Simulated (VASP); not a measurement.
# Cr (P6_3/mmc) in VASP: single point with PBE

Aim: the single point of Cr with PBE.

Everything below comes from runs of VASP 6.6.1. Logs are shortened: lines on timing, memory, paths and dates and some standing lists are left out, and cuts for length are marked.

**1. The cell of the first run**

It takes space group P6_3/mmc (No. 194, hexagonal). The conventional cell has a = 2.483 Å, b = 2.483 Å, c = 4.463 Å, α = 90.00°, β = 90.00°, γ = 120.00°. Within 3.3 Å of Cr (site symmetry -6m2) lie 12 Cr at 2.48 to 2.65 Å.

This isn't the form of Cr at room conditions, which is bcc.

**2. Single point, PBE, collinear spin, ferromagnetic start**

Contents of INCAR:

```
PREC     = Accurate       # precision mode
ENCUT    = 500            # plane-wave cutoff, eV
EDIFF    = 1E-6           # SCF threshold, eV
ISMEAR   = 0              # smearing method
SIGMA    = 0.05           # smearing width, eV
LREAL    = F              # projectors in reciprocal space
LASPH    = T              # aspherical terms in the spheres
NELM     = 200            # most SCF steps
ALGO     = Normal         # electronic algorithm
ISIF     = 2              # what is computed and relaxed
LWAVE    = F              # write WAVECAR
LCHARG   = F              # write CHGCAR
ISPIN    = 2              # spin polarisation
MAGMOM   = 2 2            # initial moments
LORBIT   = 11             # projections on sites
LMAXMIX  = 4              # l up to which the mixer works
GGA      = PE             # functional
NBANDS   = 23             # bands
GGA_COMPAT= F
```

Contents of KPOINTS:

```
Automatic mesh
0
Gamma
  8 8 6
```

Contents of POSCAR:

```
Cr
1.0
    2.4833224667      0.0000000000      0.0000000000
   -1.2416612334      2.1506203419      0.0000000000
    0.0000000000      0.0000000000      4.4627314645
Cr
2
Direct
    0.3333333333      0.6666666667      0.7500000000
    0.6666666667      0.3333333333      0.2500000000
```

Potentials or basis: VASP PAW PBE potentials, release 64 (Cr_pv).

On the command line:

```bash
$ cat potpaw_PBE.64/Cr_pv/POTCAR > POTCAR
$ mpirun -np 1 vasp_std > vasp.out
```

OUTCAR:

```text
PREC = Accurate
   ENCUT = 500
   EDIFF = 1E-6
   ISMEAR = 0
   LREAL = F
   LASPH = T
   NELM = 200
   ISIF = 2
   ISPIN = 2
   LORBIT = 11
   GGA = PE

 ion  position               nearest neighbor table
   1  0.333  0.667  0.750-   2 2.65   2 2.65   2 2.65   2 2.65   2 2.65   2 2.65
   2  0.667  0.333  0.250-   1 2.65   1 2.65   1 2.65   1 2.65   1 2.65   1 2.65

  LATTYP: Found a hexagonal cell.
 ALAT       =     2.4833224667
 C/A-ratio  =     1.7970809367

  Lattice vectors:

 A1 = (   2.4833224667,   0.0000000000,   0.0000000000)
 A2 = (  -1.2416612334,   2.1506203419,   0.0000000000)
 A3 = (   0.0000000000,   0.0000000000,   4.4627314645)

Analysis of symmetry for initial positions (statically):
=====================================================================
 Subroutine PRICEL returns:
 Original cell was already a primitive cell.

 Routine SETGRP: Setting up the symmetry group for a
 hexagonal supercell.

 Subroutine GETGRP returns: Found 24 space group operations
 (whereof 12 operations were pure point group operations)
 out of a pool of 24 trial point group operations.

The static configuration has the point symmetry D_3d.
 The point group associated with its full space group is D_6h.

Analysis of symmetry for dynamics (positions and initial velocities):
=====================================================================
 Subroutine PRICEL returns:
 Original cell was already a primitive cell.

 Routine SETGRP: Setting up the symmetry group for a
 hexagonal supercell.

 Subroutine GETGRP returns: Found 24 space group operations
 (whereof 12 operations were pure point group operations)
 out of a pool of 24 trial point group operations.

The dynamic configuration has the point symmetry D_3d.
 The point group associated with its full space group is D_6h.

Analysis of structural, dynamic, and magnetic symmetry:
=====================================================================
 Subroutine PRICEL returns:
 Original cell was already a primitive cell.

 Routine SETGRP: Setting up the symmetry group for a
 hexagonal supercell.

 Subroutine GETGRP returns: Found 24 space group operations
 (whereof 12 operations were pure point group operations)
 out of a pool of 24 trial point group operations.

The overall configuration has the point symmetry D_3d.
 The point group associated with its full space group is D_6h.

 Subroutine INISYM returns: Found 24 space group operations
 (whereof 12 operations are pure point group operations),
 and found     1 'primitive' translations

----------------------------------------------------------------------------------------

                                     Primitive cell

  volume of cell :      23.8340

  direct lattice vectors                    reciprocal lattice vectors
     2.483322467  0.000000000  0.000000000     0.402686326  0.232491059  0.000000000
    -1.241661233  2.150620342  0.000000000     0.000000000  0.464982117  0.000000000
     0.000000000  0.000000000  4.462731465     0.000000000  0.000000000  0.224078013

  length of vectors
     2.483322467  2.483322467  4.462731465     0.464982117  0.464982117  0.224078013

  position of ions in fractional coordinates (direct lattice)
     0.333333333  0.666666667  0.750000000
     0.666666667  0.333333333  0.250000000

  ion indices of the primitive-cell ions
   primitive index   ion index
                 1           1
                 2           2

----------------------------------------------------------------------------------------

 KPOINTS: Automatic mesh

Automatic generation of k-mesh.
 Grid dimensions read from file:
 generate k-points for:    8    8    6

 Generating k-lattice:

  Cartesian coordinates                     Fractional coordinates (reciprocal lattice)
     0.050335791  0.029061382  0.000000000     0.125000000  0.000000000  0.000000000
     0.000000000  0.058122765  0.000000000     0.000000000  0.125000000  0.000000000
     0.000000000  0.000000000  0.037346336     0.000000000  0.000000000  0.166666667

  Length of vectors
     0.058122765  0.058122765  0.037346336

  Shift w.r.t. Gamma in fractional coordinates (k-lattice)
     0.000000000  0.000000000  0.000000000

 Subroutine IBZKPT returns following result:
 ===========================================

 Found     40 irreducible k-points:

 Following reciprocal coordinates:
            Coordinates               Weight
  0.000000  0.000000  0.000000      1.000000
  0.125000 -0.000000  0.000000      6.000000
  0.250000 -0.000000  0.000000      6.000000
  0.375000 -0.000000  0.000000      6.000000
  0.500000 -0.000000  0.000000      3.000000
  0.125000  0.125000  0.000000      6.000000
[... 16 lines left out ...]
  0.250000 -0.000000  0.333333     12.000000
  0.375000 -0.000000  0.333333     12.000000
 [... further k-points ...]
   k-points           NKPTS =     40   k-points in BZ     NKDIM =     40   number of bands    NBANDS=     23
   number of dos      NEDOS =    301   number of ions     NIONS =      2
   total plane-waves  NPLWV =  11664
   dimension x,y,z NGX =    18 NGY =   18 NGZ =   36
   dimension x,y,z NGXF=    36 NGYF=   36 NGZF=   72
   ions per type =               2
   NGX,Y,Z   is equivalent  to a cutoff of  12.05, 12.05, 13.41 a.u.
   NGXF,Y,Z  is equivalent  to a cutoff of  24.10, 24.10, 26.82 a.u.
 SYSTEM =  unknown system
   PREC   = accura    normal or accurate (medium, high low for compatibility)
   ISTART =      0    job   : 0-new  1-cont  2-samecut
   ICHARG =      2    charge: 1-file 2-atom 10-const
   ISPIN  =      2    spin polarized calculation?
   LNONCOLLINEAR =      F non collinear calculations
   LSORBIT =      F    spin-orbit coupling
   LASPH  =      T    aspherical Exc in radial PAW
   ENCUT  =  500.0 eV  36.75 Ry    6.06 a.u.   4.53  4.53  8.14*2*pi/ulx,y,z
   NELM   =    200;   NELMIN=  2; NELMDL= -5     # of ELM steps
   EDIFF  = 0.1E-05   stopping-criterion for ELM
   LREAL  =      F    real-space projection
   EDIFFG = 0.1E-04   stopping-criterion for IOM
   NSW    =      0    number of steps for IOM
   IBRION =     -1    ionic relax: 0-MD 1-quasi-New 2-CG
   NFREE  =      0    steps in history (QN), initial steepest desc. (CG)
   ISIF   =      2    stress and relaxation
   ISYM   =      2    0-nonsym 1-usesym 2-fastsym
   POTIM  = 0.5000    time-step for ionic-motion
   TEBEG  =    0.0;   TEEND  =   0.0 temperature during run
   PSTRESS=    0.0 pullay stress
   NELECT =      24.0000    total number of electrons
   NUPDOWN=      -1.0000    fix difference up-down
   EMIN   =  10.00;   EMAX   =-10.00  energy-range for DOS
   EFERMI =   0.00;   METHOD = LEGACY
   ISMEAR =     0;   SIGMA  =   0.05  broadening in eV -4-tet -1-fermi 0-gaus
   EFERMI_NEDOS =   21; number of points for ismear=-14 and -15
   IALGO  =     38    algorithm
   IMIX   =      4    mixing-type and parameters
     AMIX     =   0.40;   BMIX     =  1.00
     AMIX_MAG =   1.60;   BMIX_MAG =  1.00
  volume/ion in A,a.u.               =      11.92        80.42
  Fermi-wavevector in a.u.,A,eV,Ry     =   1.640890  3.100832 36.633942  2.692519
  Thomas-Fermi vector in A             =   2.731452
   LORBIT       =     11    0 simple, 1 ext, 2 COOP (PROOUT), +10 PAW based schemes
   GGA     = PE    functional components
   LHFCALC =     F    Hartree Fock is set to
   AEXX    =    0.0000 exact exchange contribution
   IVDW    =     0    specifies the selected vdW correction
   LEPSILON=     F    determine dielectric tensor
   LRPA    =     F    only Hartree local field effects (RPA)
 spin polarized calculation
 Gauss-broadening in eV      SIGMA  =   0.05
  energy-cutoff  :      500.00
  volume of cell :       23.83
 maximum number of plane-waves:       623
   NGX =  9   NGY =  9   NGZ = 17

 number of electron      23.9999997 magnetization       0.1284326

 Free energy of the ion-electron system (eV)
  ---------------------------------------------------
  ext. energy  EPLUGINS =         0.00000000
  ---------------------------------------------------
  free energy    TOTEN  =       -18.22000711 eV

  energy without entropy =      -18.21516794  energy(sigma->0) =      -18.21758752

 E-fermi :  10.3936     XC(G=0): -13.4698

 val. band max:       10.3921437083   @ k =   0.1250  -0.0000   0.0000
 cond. band min:      10.3994791512   @ k =   0.3750  -0.0000   0.1667
 fundamental gap:      0.0073354430
 Fermi energy:        10.3935989976

 spin component 1

 k-point     1 :       0.0000    0.0000    0.0000
  band No.  band energies     occupation
      1     -32.9112      1.00000
      2     -32.2569      1.00000
      3     -32.0836      1.00000
      4     -32.0835      1.00000
      5     -32.0219      1.00000
      6     -32.0219      1.00000
[... 15 lines left out ...]
     22      30.2148      0.00000
     23      30.5750      0.00000
[... 575 lines left out ...]
      1     -32.8479      1.00000
      2     -32.7965      1.00000
      3     -32.4950      1.00000
      4     -32.3532      1.00000
      5     -32.2451      1.00000
      6     -32.1911      1.00000
[... 15 lines left out ...]
     22      22.9842      0.00000
     23      25.2286      0.00000

 [... further k-points ...]

 spin component 2

 k-point     1 :       0.0000    0.0000    0.0000
  band No.  band energies     occupation
      1     -32.8648      1.00000
      2     -32.2095      1.00000
      3     -32.0131      1.00000
      4     -32.0131      1.00000
      5     -31.9514      1.00000
      6     -31.9514      1.00000
[... 15 lines left out ...]
     22      30.2343      0.00000
     23      30.5807      0.00000
[... 575 lines left out ...]
      1     -32.7825      1.00000
      2     -32.7297      1.00000
      3     -32.4440      1.00000
      4     -32.3037      1.00000
      5     -32.1748      1.00000
      6     -32.1208      1.00000
[... 15 lines left out ...]
     22      23.0174      0.00000
     23      25.2588      0.00000

 [... further k-points ...]

------------------------ aborting loop because EDIFF is reached ----------------------------------------

  FORCE on cell =-STRESS in cart. coord.  units (eV):
  Direction    XX          YY          ZZ          XY          YZ          ZX
  --------------------------------------------------------------------------------------
  -------------------------------------------------------------------------------------
  Total       -0.0852922     -0.0852922     -0.0798904      0.0000000      0.0000000      0.0000000
  in kB       -5.7335330     -5.7335330     -5.3704085      0.0000000      0.0000000      0.0000000
  external PRESSURE =      -5.6124915 kB  Pullay stress =       0.0000000 kB

 VOLUME and BASIS-vectors are now :
 -----------------------------------------------------------------------------
  energy-cutoff  :      500.00
  volume of cell :       23.83
      direct lattice vectors                 reciprocal lattice vectors
     2.483322467  0.000000000  0.000000000     0.402686326  0.232491059  0.000000000
    -1.241661233  2.150620342  0.000000000     0.000000000  0.464982117  0.000000000
     0.000000000  0.000000000  4.462731465     0.000000000  0.000000000  0.224078013

 POSITION                                       TOTAL-FORCE (eV/Angst)
 -----------------------------------------------------------------------------------
     -0.00000      1.43375      3.34705         0.000000     -0.000000      0.000000
      1.24166      0.71687      1.11568        -0.000000      0.000000      0.000000
 -----------------------------------------------------------------------------------
    total drift:                               -0.000000      0.000000     -0.000000

  FREE ENERGIE OF THE ION-ELECTRON SYSTEM (eV)
  ---------------------------------------------------
  free  energy   TOTEN  =       -18.2200071059 eV

  energy  without entropy=      -18.2151679430  energy(sigma->0) =      -18.21758752

 total charge

# of ion       s       p       d       tot
------------------------------------------
    1        0.441   6.371   4.211  11.023
    2        0.441   6.371   4.211  11.023
--------------------------------------------------
tot          0.883  12.742   8.421  22.046

 magnetization (x)

# of ion       s       p       d       tot
------------------------------------------
    1       -0.000   0.001   0.060   0.061
    2       -0.000   0.001   0.060   0.061
--------------------------------------------------
tot         -0.000   0.002   0.121   0.122
```

Run time: 42 s. Hardware: 1 thread of Intel Xeon 8481C, shared host; peak memory 0.16 GiB.

What came out:

* Free energy: -18.2200 eV
* Pressure: -0.6 GPa
* Net moment: 0.13 μB per cell
* Site moments: Cr +0.06 μB
* Valence electrons inside the program's atomic spheres: Cr 11.02

Levels at points of the mesh, in eV from the Fermi level:
Spin up:
```csv
k point,band 10,band 11,band 12,band 13,band 14,band 15
"(0.00, 0.00, 0.00)",-0.39,-0.39,-0.32,-0.07,-0.07,1.03
"(0.50, 0.00, 0.00)",-1.00,-0.60,-0.34,-0.17,2.22,2.78
"(0.00, 0.00, 0.50)",-1.66,-0.37,-0.37,-0.37,-0.37,1.74
"(0.50, 0.00, 0.50)",-2.51,0.89,0.89,1.25,1.25,2.84
```
Spin down:
| k point | band 10 | band 11 | band 12 | band 13 | band 14 | band 15 |
| --- | --- | --- | --- | --- | --- | --- |
| (0.00, 0.00, 0.00) | -0.33 | -0.33 | -0.31 | -0.01 | -0.01 | 1.10 |
| (0.50, 0.00, 0.00) | -0.95 | -0.58 | -0.31 | -0.11 | 2.28 | 2.85 |
| (0.00, 0.00, 0.50) | -1.64 | -0.30 | -0.30 | -0.30 | -0.30 | 1.80 |
| (0.50, 0.00, 0.50) | -2.47 | 0.96 | 0.96 | 1.27 | 1.27 | 2.91 |

Caveat: the k points lie up to 0.37 Å⁻¹ apart; an empty level that is flat over the whole mesh can mark a ghost state of the potentials, or a narrow d or f band.
